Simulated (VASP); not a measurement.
# Cr (P6_3/mmc) in VASP: a series of runs

The runs below take Cr through single point, with PBE.

Program: VASP 6.6.1. These are calculated values, not measurements. Logs are shortened: lines on timing, memory, paths and dates and some standing lists are left out, and cuts for length are marked.

**1. The cell of the first run**

The structure is hexagonal, space group P6_3/mmc (No. 194). The conventional cell has a = 3.340 Å, b = 3.340 Å, c = 5.511 Å, α = 90.00°, β = 90.00°, γ = 120.00°. Within 2.7 Å of Cr (site symmetry 3m) lie 4 Cr at 2.05 to 2.07 Å.

This isn't the form of Cr at room conditions, which is bcc.

**2. Single point, PBE, collinear spin, ferromagnetic start**

File INCAR:

```
SYSTEM = Cr
ALGO = Normal
EDIFF = 1E-6
ENCUT = 520
GGA = PE
ISIF = 2
ISMEAR = 0
ISPIN = 2
LASPH = .True.
LCHARG = .False.
LMAXMIX = 4
LORBIT = 11
LREAL = .False.
LWAVE = .False.
MAGMOM = 3 3 3 3
NBANDS = 36
NELM = 150
PREC = Accurate
SIGMA = 0.1
```

File KPOINTS:

```
k-points
0
Gamma
  6 6 4
  0 0 0
```

File POSCAR:

```
Cr
1.0
    3.3400679813      0.0000000000      0.0000000000
   -1.6700339906      2.8925837222      0.0000000000
    0.0000000000      0.0000000000      5.5111121691
Cr
4
Direct
    0.3333333333      0.6666666667      0.4375000000
    0.6666666667      0.3333333333      0.9375000000
    0.6666666667      0.3333333333      0.5625000000
    0.3333333333      0.6666666667      0.0625000000
```

Potentials or basis: VASP PAW PBE potentials, release 64 (Cr_pv).

Run with:

```console
> cat potpaw_PBE.64/Cr_pv/POTCAR > POTCAR
> mpirun -np 1 vasp_std > vasp.out
```

OUTCAR:

```text
SYSTEM = Cr
   EDIFF = 1E-6
   ENCUT = 520
   GGA = PE
   ISIF = 2
   ISMEAR = 0
   ISPIN = 2
   LASPH = .True.
   LORBIT = 11
   LREAL = .False.
   NELM = 150
   PREC = Accurate

 ion  position               nearest neighbor table
   1  0.333  0.667  0.438-   3 2.05   3 2.05   3 2.05   4 2.07
   2  0.667  0.333  0.938-   4 2.05   4 2.05   4 2.05   3 2.07
   3  0.667  0.333  0.562-   1 2.05   1 2.05   1 2.05   2 2.07
   4  0.333  0.667  0.062-   2 2.05   2 2.05   2 2.05   1 2.07

  LATTYP: Found a hexagonal cell.
 ALAT       =     3.3400679813
 C/A-ratio  =     1.6500000000

  Lattice vectors:

 A1 = (   3.3400679813,   0.0000000000,   0.0000000000)
 A2 = (  -1.6700339906,   2.8925837222,   0.0000000000)
 A3 = (   0.0000000000,   0.0000000000,   5.5111121691)

Analysis of symmetry for initial positions (statically):
=====================================================================
 Subroutine PRICEL returns:
 Original cell was already a primitive cell.

 Routine SETGRP: Setting up the symmetry group for a
 hexagonal supercell.

 Subroutine GETGRP returns: Found 24 space group operations
 (whereof 12 operations were pure point group operations)
 out of a pool of 24 trial point group operations.

The static configuration has the point symmetry D_3d.
 The point group associated with its full space group is D_6h.

Analysis of symmetry for dynamics (positions and initial velocities):
=====================================================================
 Subroutine PRICEL returns:
 Original cell was already a primitive cell.

 Routine SETGRP: Setting up the symmetry group for a
 hexagonal supercell.

 Subroutine GETGRP returns: Found 24 space group operations
 (whereof 12 operations were pure point group operations)
 out of a pool of 24 trial point group operations.

The dynamic configuration has the point symmetry D_3d.
 The point group associated with its full space group is D_6h.

Analysis of structural, dynamic, and magnetic symmetry:
=====================================================================
 Subroutine PRICEL returns:
 Original cell was already a primitive cell.

 Routine SETGRP: Setting up the symmetry group for a
 hexagonal supercell.

 Subroutine GETGRP returns: Found 24 space group operations
 (whereof 12 operations were pure point group operations)
 out of a pool of 24 trial point group operations.

[... 126 lines left out ...]
   GGA     = PE    functional components
   LHFCALC =     F    Hartree Fock is set to
   AEXX    =    0.0000 exact exchange contribution
   IVDW    =     0    specifies the selected vdW correction
   LEPSILON=     F    determine dielectric tensor
   LRPA    =     F    only Hartree local field effects (RPA)
 spin polarized calculation
 Gauss-broadening in eV      SIGMA  =   0.10
  energy-cutoff  :      520.00
  volume of cell :       53.25
 maximum number of plane-waves:      1472
 NGX is ok and might be reduce to    28
   NGX = 13   NGY = 13   NGZ = 21

 number of electron      47.9999995 magnetization      -0.0011434

 number of electron      47.9999995 magnetization       0.0008066

 Free energy of the ion-electron system (eV)
  ---------------------------------------------------
  ext. energy  EPLUGINS =         0.00000000
  ---------------------------------------------------
  free energy    TOTEN  =       -28.51851562 eV

  energy without entropy =      -28.49418799  energy(sigma->0) =      -28.50635181

 E-fermi :   8.8303     XC(G=0): -12.4397

 val. band max:        8.8283081859   @ k =   0.3333   0.3333   0.2500
 cond. band min:       8.8537940451   @ k =   0.3333   0.1667   0.0000
 fundamental gap:      0.0254858592
 Fermi energy:         8.8303197836

 spin component 1

 k-point     1 :       0.0000    0.0000    0.0000
  band No.  band energies     occupation
      1     -34.3883      1.00000
      2     -34.3883      1.00000
      3     -34.2188      1.00000
      4     -34.2188      1.00000
      5     -34.1568      1.00000
      6     -34.1101      1.00000
[... 808 lines left out ...]
     35      14.0717      0.00000
     36      14.0717      0.00000
 Fermi energy:         8.8303197836

 spin component 2

 k-point     1 :       0.0000    0.0000    0.0000
  band No.  band energies     occupation
      1     -34.3882      1.00000
      2     -34.3882      1.00000
      3     -34.2187      1.00000
      4     -34.2187      1.00000
      5     -34.1567      1.00000
      6     -34.1099      1.00000
[... 808 lines left out ...]
     35      14.0718      0.00000
     36      14.0718      0.00000

------------------------ aborting loop because EDIFF is reached ----------------------------------------

  FORCE on cell =-STRESS in cart. coord.  units (eV):
  Direction    XX          YY          ZZ          XY          YZ          ZX
  --------------------------------------------------------------------------------------
  -------------------------------------------------------------------------------------
  Total       11.8181520     11.8181520     11.9066436      0.0000000      0.0000000      0.0000000
  in kB      355.6146636    355.6146636    358.2774230      0.0000000      0.0000000      0.0000000
  external PRESSURE =     356.5022501 kB  Pullay stress =       0.0000000 kB

 VOLUME and BASIS-vectors are now :
 -----------------------------------------------------------------------------
  energy-cutoff  :      520.00
  volume of cell :       53.25
      direct lattice vectors                 reciprocal lattice vectors
     3.340067981  0.000000000  0.000000000     0.299395104  0.172855844  0.000000000
    -1.670033991  2.892583722  0.000000000     0.000000000  0.345711688  0.000000000
     0.000000000  0.000000000  5.511112169     0.000000000  0.000000000  0.181451578

 POSITION                                       TOTAL-FORCE (eV/Angst)
 -----------------------------------------------------------------------------------
     -0.00000      1.92839      2.41111         0.000000     -0.000000     -0.715809
      1.67003      0.96419      5.16667        -0.000000      0.000000     -0.715809
      1.67003      0.96419      3.10000        -0.000000      0.000000      0.715809
     -0.00000      1.92839      0.34444        -0.000000     -0.000000      0.715809
 -----------------------------------------------------------------------------------
    total drift:                               -0.000000      0.000000     -0.000000

  FREE ENERGIE OF THE ION-ELECTRON SYSTEM (eV)
  ---------------------------------------------------
  free  energy   TOTEN  =       -28.5185156214 eV

  energy  without entropy=      -28.4941879942  energy(sigma->0) =      -28.50635181

 total charge

# of ion       s       p       d       tot
------------------------------------------
    1        0.511   6.243   4.782  11.536
    2        0.511   6.243   4.782  11.536
    3        0.511   6.243   4.782  11.536
    4        0.511   6.243   4.782  11.536
--------------------------------------------------
tot          2.045  24.970  19.127  46.142

 magnetization (x)

# of ion       s       p       d       tot
------------------------------------------
    1        0.000   0.000   0.000   0.000
    2        0.000   0.000   0.000   0.000
    3        0.000   0.000   0.000   0.000
    4        0.000   0.000   0.000   0.000
--------------------------------------------------
tot          0.000   0.000   0.000   0.000
```

stdout:

```text
POSCAR found type information on POSCAR Cr
 POSCAR found :  1 types and       4 ions
 scaLAPACK will be used
 LDA part: xc-table for (Slater+PW92), standard interpolation
 POSCAR, INCAR and KPOINTS ok, starting setup
 FFT: planning ... GRIDC
 FFT: planning ... GRID_SOFT
 FFT: planning ... GRID
 WAVECAR not read
 entering main loop
```

Wall time 70 s (1 thread of Intel Xeon Platinum 8488C (Sapphire Rapids), shared host); peak memory 0.23 GiB.

What came out:

```
Free energy                                           : -28.5185 eV
Pressure                                              : 35.7 GPa
Largest force                                         : 0.716 eV/Å
Band gap on the k mesh                                : zero (filled and empty bands overlap)
Net moment                                            : 0.00 μB per cell
Valence electrons inside the program's atomic spheres : Cr 11.54
```

Forces in eV/Å, atoms in the order of the input:
```
Cr   0.000  0.000 -0.716
Cr   0.000  0.000 -0.716
Cr   0.000  0.000  0.716
Cr   0.000  0.000  0.716
```

Stress tensor (GPa, compression positive):
```
35.56  0.00  0.00
 0.00 35.56  0.00
 0.00  0.00 35.83
```

Caveat: the k points lie up to 0.36 Å⁻¹ apart; the moments typed at the start vanished in this run.

**3. Single point, PBE**

This run uses another cell than the first one, of 12.15 Å³/atom.

File INCAR:

```
PREC = Accurate ; ENCUT = 520
EDIFF = 1E-6 ; ISMEAR = 0
SIGMA = 0.1 ; LREAL = F
LASPH = T ; NELM = 100
ALGO = Fast ; ISIF = 2
LWAVE = F ; LCHARG = F
GGA = PE ; NBANDS = 32
```

File KPOINTS:

```
Automatic mesh
0
Gamma
  21 21 6
```

File POSCAR:

```
Cr
1.0
    2.6208629143      0.0000000000      0.0000000000
   -1.3104314571      2.2697338636      0.0000000000
    0.0000000000      0.0000000000      8.1708527801
Cr
4
Direct
    0.3333333333      0.6666666667      0.3771645554
    0.6666666667      0.3333333333      0.8771645554
    0.6666666667      0.3333333333      0.6228354446
    0.3333333333      0.6666666667      0.1228354446
```

Potentials or basis: VASP PAW PBE potentials, release 64 (Cr_pv).

Run with:

```console
> cat potpaw_PBE.64/Cr_pv/POTCAR > POTCAR
> mpirun -np 1 vasp_std > vasp.out
```

Run time: 3.8 min. Hardware: 1 thread of Intel Xeon Platinum 8488C (Sapphire Rapids), shared host; peak memory 0.32 GiB.

It converged, with:

```yaml
Free_energy: -35.4484 eV
Pressure: 0.2 GPa
Largest_force: 0.141 eV/Å
Band_gap_on_the_k_mesh: zero (bands 24 and 25 overlap by 0.75 eV)
```

Forces in eV/Å, atoms in the order of the input:
```
Cr   0.000  0.000  0.141
Cr   0.000  0.000  0.141
Cr   0.000  0.000 -0.141
Cr   0.000  0.000 -0.141
```

Stress tensor (GPa, compression positive):
```
-0.33  0.00  0.00
 0.00 -0.33  0.00
 0.00  0.00  1.22
```

Levels at points of the mesh, in eV from the Fermi level:
```
           k point  band 20  band 21  band 22  band 23  band 24  band 25  band 26  band 27  band 28  band 29
(0.00, 0.00, 0.00)    -0.79    -0.78    -0.78    -0.18    -0.18     0.04     0.04     0.21     0.21     0.66
(0.00, 0.00, 0.50)    -0.63    -0.63    -0.63    -0.38    -0.38    -0.38    -0.38     0.57     0.57     0.61
```

Caveat: the run has no spin polarisation. Spin polarisation is off, so any magnetic state and its effect on volume and gap are missing.

The gap in the log of VASP goes by the Fermi energy; the results here count the filled bands.